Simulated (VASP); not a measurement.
# MnS (Fm-3m) in VASP: a series of runs

MnS is run at these levels: RPBE, LDA; tasks: single point.

Everything below comes from runs of VASP 6.6.1. Logs are shortened: lines on timing, memory, paths and dates and some standing lists are left out, and cuts for length are marked.

### 1 The cell of the first run

The structure is cubic, space group Fm-3m (No. 225). Conventional cell: a = 5.278 Å, b = 5.278 Å, c = 5.278 Å, α = 90.00°, β = 90.00°, γ = 90.00°. Within 3.5 Å of Mn (site symmetry m-3m) lie 6 S at 2.64 Å. Within 3.5 Å of S (site symmetry m-3m) lie 6 Mn at 2.64 Å.

### 2 Single point, RPBE, collinear spin, ferromagnetic start

INCAR

```
PREC     = Accurate       # precision mode
ENCUT    = 520            # plane-wave cutoff, eV
EDIFF    = 1E-6           # SCF threshold, eV
ISMEAR   = -1             # smearing method
SIGMA    = 0.05           # smearing width, eV
LREAL    = False          # projectors in reciprocal space
LASPH    = True           # aspherical terms in the spheres
NELM     = 150            # most SCF steps
ALGO     = Fast           # electronic algorithm
ISIF     = 2              # what is computed and relaxed
LWAVE    = False          # write WAVECAR
LCHARG   = True           # write CHGCAR
ISPIN    = 2              # spin polarisation
MAGMOM   = 4 0            # initial moments
LORBIT   = 11             # projections on sites
LMAXMIX  = 4              # l up to which the mixer works
GGA      = RP             # functional
LELF     = True           # ELF
LVHAR    = True         
NBANDS   = 20             # bands
```

KPOINTS

```
regular mesh
0
Gamma
  9 9 9
```

POSCAR

```
MnS
1.0
    0.0000000000      2.6387736672      2.6387736672
    2.6387736672      0.0000000000      2.6387736672
    2.6387736672      2.6387736672      0.0000000000
Mn S
1 1
Direct
    0.0000000000      0.0000000000      0.0000000000
    0.5000000000      0.5000000000      0.5000000000
```

Potentials or basis: VASP PAW PBE potentials, release 64 (Mn_pv, S).

Launch:

```console
$ cat potpaw_PBE.64/Mn_pv/POTCAR potpaw_PBE.64/S/POTCAR > POTCAR
$ mpirun -np 1 vasp_std > vasp.out
```

OUTCAR:

```text
PREC = Accurate
   ENCUT = 520
   EDIFF = 1E-6
   ISMEAR = -1
   LREAL = False
   LASPH = True
   NELM = 150
   ISIF = 2
   ISPIN = 2
   LORBIT = 11
   GGA = RP

 ion  position               nearest neighbor table
   1  0.000  0.000  0.000-   2 2.64   2 2.64   2 2.64   2 2.64   2 2.64   2 2.64
   2  0.500  0.500  0.500-   1 2.64   1 2.64   1 2.64   1 2.64   1 2.64   1 2.64

  LATTYP: Found a face centered cubic cell.
 ALAT       =     5.2775473344

  Lattice vectors:

 A1 = (   0.0000000000,   2.6387736672,   2.6387736672)
 A2 = (   2.6387736672,   0.0000000000,   2.6387736672)
 A3 = (   2.6387736672,   2.6387736672,   0.0000000000)

Analysis of symmetry for initial positions (statically):
=====================================================================
 Subroutine PRICEL returns:
 Original cell was already a primitive cell.

 Routine SETGRP: Setting up the symmetry group for a
 face centered cubic supercell.

 Subroutine GETGRP returns: Found 48 space group operations
 (whereof 48 operations were pure point group operations)
 out of a pool of 48 trial point group operations.

The static configuration has the point symmetry O_h .

Analysis of symmetry for dynamics (positions and initial velocities):
=====================================================================
 Subroutine PRICEL returns:
 Original cell was already a primitive cell.

 Routine SETGRP: Setting up the symmetry group for a
 face centered cubic supercell.

 Subroutine GETGRP returns: Found 48 space group operations
 (whereof 48 operations were pure point group operations)
 out of a pool of 48 trial point group operations.

The dynamic configuration has the point symmetry O_h .

Analysis of structural, dynamic, and magnetic symmetry:
=====================================================================
 Subroutine PRICEL returns:
 Original cell was already a primitive cell.

 Routine SETGRP: Setting up the symmetry group for a
 face centered cubic supercell.

 Subroutine GETGRP returns: Found 48 space group operations
 (whereof 48 operations were pure point group operations)
 out of a pool of 48 trial point group operations.

The overall configuration has the point symmetry O_h .

 Subroutine INISYM returns: Found 48 space group operations
 (whereof 48 operations are pure point group operations),
 and found     1 'primitive' translations

----------------------------------------------------------------------------------------
[... 114 lines left out ...]
  volume/ion in A,a.u.               =      18.37       123.99
  Fermi-wavevector in a.u.,A,eV,Ry     =   1.313955  2.483015 23.490163  1.726478
  Thomas-Fermi vector in A             =   2.444242
   LORBIT       =     11    0 simple, 1 ext, 2 COOP (PROOUT), +10 PAW based schemes
   GGA     = RP    functional components
   LHFCALC =     F    Hartree Fock is set to
   AEXX    =    0.0000 exact exchange contribution
   IVDW    =     0    specifies the selected vdW correction
   LEPSILON=     F    determine dielectric tensor
   LRPA    =     F    only Hartree local field effects (RPA)
 spin polarized calculation
 RMM-DIIS sequential band-by-band and
  energy-cutoff  :      520.00
  volume of cell :       36.75
 maximum number of plane-waves:      1002
   NGX = 13   NGY = 13   NGZ = 13

 number of electron      18.9999995 magnetization       4.8398627

 Free energy of the ion-electron system (eV)
  ---------------------------------------------------
  ext. energy  EPLUGINS =         0.00000000
  ---------------------------------------------------
  free energy    TOTEN  =       -13.46012078 eV

  energy without entropy =      -13.45516983  energy(sigma->0) =      -13.45764531

 E-fermi :   6.3695     XC(G=0): -10.2996

 val. band max:        6.3507806277   @ k =  -0.4444   0.1111   0.0000
 cond. band min:       6.3973175468   @ k =   0.2222   0.2222   0.0000
 fundamental gap:      0.0465369191
 Fermi energy:         6.3695202605

 spin component 1

 k-point     1 :       0.0000    0.0000    0.0000
  band No.  band energies     occupation
      1     -44.5406      1.00000
      2     -44.5406      1.00000
      3     -44.5406      1.00000
      4      -7.9786      1.00000
      5       2.8948      1.00000
      6       2.8948      1.00000
[... 541 lines left out ...]
     19      20.7679      0.00000
     20      20.7679      0.00000

 [... further k-points ...]

 spin component 2

 k-point     1 :       0.0000    0.0000    0.0000
  band No.  band energies     occupation
      1     -39.8551      1.00000
      2     -39.8551      1.00000
      3     -39.8551      1.00000
      4      -7.6771      1.00000
      5       4.7239      1.00000
      6       4.7239      1.00000
[... 541 lines left out ...]
     19      21.1738      0.00000
     20      21.1738      0.00000

 [... further k-points ...]

------------------------ aborting loop because EDIFF is reached ----------------------------------------

  FORCE on cell =-STRESS in cart. coord.  units (eV):
  Direction    XX          YY          ZZ          XY          YZ          ZX
  --------------------------------------------------------------------------------------
  -------------------------------------------------------------------------------------
  Total       -0.3660620     -0.3660620     -0.3660620      0.0000000     -0.0000000      0.0000000
  in kB      -15.9598510    -15.9598510    -15.9598510      0.0000000     -0.0000000      0.0000000
  external PRESSURE =     -15.9598510 kB  Pullay stress =       0.0000000 kB

 VOLUME and BASIS-vectors are now :
 -----------------------------------------------------------------------------
  energy-cutoff  :      520.00
  volume of cell :       36.75
      direct lattice vectors                 reciprocal lattice vectors
     0.000000000  2.638773667  2.638773667    -0.189481958  0.189481958  0.189481958
     2.638773667  0.000000000  2.638773667     0.189481958 -0.189481958  0.189481958
     2.638773667  2.638773667  0.000000000     0.189481958  0.189481958 -0.189481958

 POSITION                                       TOTAL-FORCE (eV/Angst)
 -----------------------------------------------------------------------------------
      0.00000      0.00000      0.00000        -0.000000      0.000000     -0.000000
      2.63877      2.63877      2.63877         0.000000      0.000000      0.000000
 -----------------------------------------------------------------------------------
    total drift:                               -0.000000      0.000000      0.000000

  FREE ENERGIE OF THE ION-ELECTRON SYSTEM (eV)
  ---------------------------------------------------
  free  energy   TOTEN  =       -13.4601207833 eV

  energy  without entropy=      -13.4551698314  energy(sigma->0) =      -13.45764531

 total charge

# of ion       s       p       d       tot
------------------------------------------
    1        0.204   6.149   4.903  11.255
    2        1.329   2.414   0.000   3.742
--------------------------------------------------
tot          1.532   8.562   4.903  14.998

 magnetization (x)

# of ion       s       p       d       tot
------------------------------------------
    1        0.050   0.038   4.271   4.359
    2        0.025   0.086   0.000   0.112
--------------------------------------------------
tot          0.076   0.124   4.271   4.471
```

OSZICAR:

```text
N       E                     dE             d eps       ncg     rms          rms(c)
DAV:   1     0.155320524080E+03    0.15532E+03   -0.10133E+04  2808   0.975E+02
DAV:   2    -0.638678388283E+01   -0.16171E+03   -0.15171E+03  2952   0.284E+02
DAV:   3    -0.144166639852E+02   -0.80299E+01   -0.79342E+01  3260   0.683E+01
DAV:   4    -0.145122867051E+02   -0.95623E-01   -0.95569E-01  3196   0.766E+00
DAV:   5    -0.145137595144E+02   -0.14728E-02   -0.14728E-02  3200   0.994E-01    0.114E+01
RMM:   6    -0.135003923112E+02    0.10134E+01   -0.37183E+00  3365   0.141E+01    0.114E+01
RMM:   7    -0.134567885366E+02    0.43604E-01   -0.30323E-01  3236   0.408E+00    0.644E+00
RMM:   8    -0.134612925599E+02   -0.45040E-02   -0.49448E-02  3340   0.169E+00    0.331E+00
RMM:   9    -0.134596346392E+02    0.16579E-02   -0.22365E-02  3276   0.133E+00    0.355E-01
RMM:  10    -0.134597809029E+02   -0.14626E-03   -0.51384E-03  3217   0.562E-01    0.245E-01
RMM:  11    -0.134600110491E+02   -0.23015E-03   -0.10652E-03  3325   0.291E-01    0.152E-01
RMM:  12    -0.134600585488E+02   -0.47500E-04   -0.22718E-04  3539   0.140E-01    0.127E-01
RMM:  13    -0.134600966462E+02   -0.38097E-04   -0.77048E-05  3427   0.778E-02    0.595E-02
RMM:  14    -0.134601215403E+02   -0.24894E-04   -0.31655E-05  3189   0.520E-02    0.308E-02
RMM:  15    -0.134601207833E+02    0.75697E-06   -0.58026E-06  3246   0.218E-02
   1 F= -.13460121E+02 E0= -.13457645E+02  d E =-.495095E-02  mag=     4.8398
```

stdout:

```text
POSCAR found type information on POSCAR MnS
 POSCAR found :  2 types and       2 ions
 scaLAPACK will be used
 -----------------------------------------------------------------------------
|                                                                             |
|                                                                             |
|     You enforced a specific xc type in the INCAR file but a different       |
|     I HOPE YOU KNOW WHAT YOU ARE DOING!                                     |
|                                                                             |
 -----------------------------------------------------------------------------

 LDA part: xc-table for (Slater+PW92), standard interpolation
 POSCAR, INCAR and KPOINTS ok, starting setup
 FFT: planning ... GRIDC
 FFT: planning ... GRID_SOFT
 FFT: planning ... GRID
 WAVECAR not read
 entering main loop
```

Wall time 1.7 min (1 thread of Oxide Virtual Turin-like, shared host); peak memory 0.15 GiB.

Results:

```yaml
Free_energy: -13.4601 eV
Pressure: -1.6 GPa
Net_moment: 4.84 μB per cell
Site_moments: Mn +4.36; S +0.11 μB
Valence_electrons_inside_the_program's_atomic_spheres: Mn 11.26; S 3.74
```

Caveat: the PAW data sets were made with another functional, which shifts forces and pressure a little; a cell with one magnetic atom can't hold antiferromagnetic order, which such compounds often take; semilocal functionals often make such compounds metallic where correlation or magnetic order opens a gap, which also shifts bond lengths. With open d or f shells a metallic result of RPBE can be an artefact of self-interaction; +U or a hybrid may open a gap.

### 3 Single point, LDA, collinear spin, ferromagnetic start

This run uses another cell than the first one, of 16.61 Å³/atom.

INCAR

```
SYSTEM = MnS
ALGO = Fast
EDIFF = 1E-6
ENCUT = 520
GGA = CA
ISIF = 2
ISMEAR = -1
ISPIN = 2
LASPH = .TRUE.
LCHARG = .FALSE.
LMAXMIX = 4
LORBIT = 11
LREAL = .FALSE.
LWAVE = .FALSE.
MAGMOM = 4 0
NBANDS = 20
NELM = 150
PREC = Accurate
SIGMA = 0.05
```

KPOINTS

```
k-points
0
G
  9 9 9
  0 0 0
```

POSCAR

```
MnS
1.0
    0.0000000000      2.5513320201      2.5513320201
    2.5513320201      0.0000000000      2.5513320201
    2.5513320201      2.5513320201      0.0000000000
Mn S
1 1
Direct
    0.0000000000      0.0000000000      0.0000000000
    0.5000000000      0.5000000000      0.5000000000
```

Potentials or basis: VASP PAW LDA potentials, release 64 (Mn_pv, S).

Launch:

```console
$ cat potpaw_LDA.64/Mn_pv/POTCAR potpaw_LDA.64/S/POTCAR > POTCAR
$ mpirun -np 1 vasp_std > vasp.out
```

Wall time 54 s (1 thread of Oxide Virtual Turin-like, shared host); peak memory 0.13 GiB.

The run converged. Its results:

- Free energy: -15.1344 eV
- Pressure: -11.3 GPa
- Net moment: 4.23 μB per cell
- Site moments: Mn +3.86; S +0.07 μB
- Valence electrons inside the program's atomic spheres: Mn 11.41; S 3.69

Levels at points of the mesh, in eV from the Fermi level:
Spin up:
| k point | band 9 | band 10 | band 11 | band 12 | band 13 | band 14 | band 15 | band 16 |
| --- | --- | --- | --- | --- | --- | --- | --- | --- |
| (0.00, 0.00, 0.00) | -2.97 | -1.91 | -1.91 | -1.91 | 2.23 | 8.85 | 8.85 | 8.85 |
Spin down:
```csv
k point,band 3,band 4,band 5,band 6,band 7,band 8,band 9,band 10,band 11,band 12
"(0.00, 0.00, 0.00)",-46.03,-14.63,-1.68,-1.68,-1.68,-0.14,-0.14,-0.14,-0.02,-0.02
```

Caveat: the cell stands under tension; a cell with one magnetic atom can't hold antiferromagnetic order, which such compounds often take; semilocal functionals often make such compounds metallic where correlation or magnetic order opens a gap, which also shifts bond lengths. With open d or f shells a metallic result of LDA can be an artefact of self-interaction; +U or a hybrid may open a gap.

### 4 Single point, LDA, collinear spin, ferromagnetic start

This run uses another cell than the first one, of 16.96 Å³/atom.

INCAR

```
PREC     = Accurate       # precision mode
ENCUT    = 520            # plane-wave cutoff, eV
EDIFF    = 1E-6           # SCF threshold, eV
ISMEAR   = -1             # smearing method
SIGMA    = 0.05           # smearing width, eV
LREAL    = F              # projectors in reciprocal space
LASPH    = T              # aspherical terms in the spheres
NELM     = 150            # most SCF steps
ALGO     = Normal         # electronic algorithm
ISIF     = 2              # what is computed and relaxed
LWAVE    = F              # write WAVECAR
LCHARG   = F              # write CHGCAR
ISPIN    = 2              # spin polarisation
MAGMOM   = 4 0            # initial moments
LORBIT   = 11             # projections on sites
LMAXMIX  = 4              # l up to which the mixer works
GGA      = CA             # functional
NBANDS   = 20             # bands
```

KPOINTS

```
Automatic mesh
0
Gamma
  9 9 9
```

POSCAR

```
MnS
1.0
    0.0000000000      2.5692997390      2.5692997390
    2.5692997390      0.0000000000      2.5692997390
    2.5692997390      2.5692997390      0.0000000000
Mn S
1 1
Direct
    0.0000000000      0.0000000000      0.0000000000
    0.5000000000      0.5000000000      0.5000000000
```

Potentials or basis: VASP PAW LDA potentials, release 64 (Mn_pv, S).

Launch:

```console
$ cat potpaw_LDA.64/Mn_pv/POTCAR potpaw_LDA.64/S/POTCAR > POTCAR
$ mpirun -np 1 vasp_std > vasp.out
```

OUTCAR:

```text
PREC = Accurate
   ENCUT = 520
   EDIFF = 1E-6
   ISMEAR = -1
   LREAL = F
   LASPH = T
   NELM = 150
   ISIF = 2
   ISPIN = 2
   LORBIT = 11
   GGA = CA

 ion  position               nearest neighbor table
   1  0.000  0.000  0.000-   2 2.57   2 2.57   2 2.57   2 2.57   2 2.57   2 2.57
   2  0.500  0.500  0.500-   1 2.57   1 2.57   1 2.57   1 2.57   1 2.57   1 2.57

  LATTYP: Found a face centered cubic cell.
 ALAT       =     5.1385994780

  Lattice vectors:

[... 1317 lines left out ...]
  in kB     -116.0412584   -116.0412584   -116.0412584      0.0000000      0.0000000     -0.0000000
  external PRESSURE =    -116.0412584 kB  Pullay stress =       0.0000000 kB

 VOLUME and BASIS-vectors are now :
 -----------------------------------------------------------------------------
  energy-cutoff  :      520.00
  volume of cell :       33.92
      direct lattice vectors                 reciprocal lattice vectors
     0.000000000  2.569299739  2.569299739    -0.194605554  0.194605554  0.194605554
     2.569299739  0.000000000  2.569299739     0.194605554 -0.194605554  0.194605554
     2.569299739  2.569299739  0.000000000     0.194605554  0.194605554 -0.194605554

 POSITION                                       TOTAL-FORCE (eV/Angst)
 -----------------------------------------------------------------------------------
      0.00000      0.00000      0.00000         0.000000     -0.000000     -0.000000
      2.56930      2.56930      2.56930        -0.000000      0.000000      0.000000
 -----------------------------------------------------------------------------------
    total drift:                               -0.000000      0.000000      0.000000

  FREE ENERGIE OF THE ION-ELECTRON SYSTEM (eV)
  ---------------------------------------------------
  free  energy   TOTEN  =       -15.0843310781 eV

  energy  without entropy=      -15.0716287374  energy(sigma->0) =      -15.07797991

 total charge

# of ion       s       p       d       tot
------------------------------------------
    1        0.229   6.174   4.988  11.390
    2        1.328   2.363   0.000   3.692
--------------------------------------------------
tot          1.557   8.537   4.988  15.081

 magnetization (x)

# of ion       s       p       d       tot
------------------------------------------
    1        0.046   0.033   3.866   3.945
    2        0.024   0.057   0.000   0.081
--------------------------------------------------
tot          0.071   0.090   3.866   4.026
```

Wall time 61 s (1 thread of Oxide Virtual Turin-like, shared host); peak memory 0.13 GiB.

Results:

```yaml
Free_energy: -15.0843 eV
Pressure: -11.6 GPa
Net_moment: 4.34 μB per cell
Site_moments: Mn +3.94; S +0.08 μB
Valence_electrons_inside_the_program's_atomic_spheres: Mn 11.39; S 3.69
```

Caveat: the cell stands under tension; a cell with one magnetic atom can't hold antiferromagnetic order, which such compounds often take; semilocal functionals often make such compounds metallic where correlation or magnetic order opens a gap, which also shifts bond lengths.

[end of part 1 of 2]
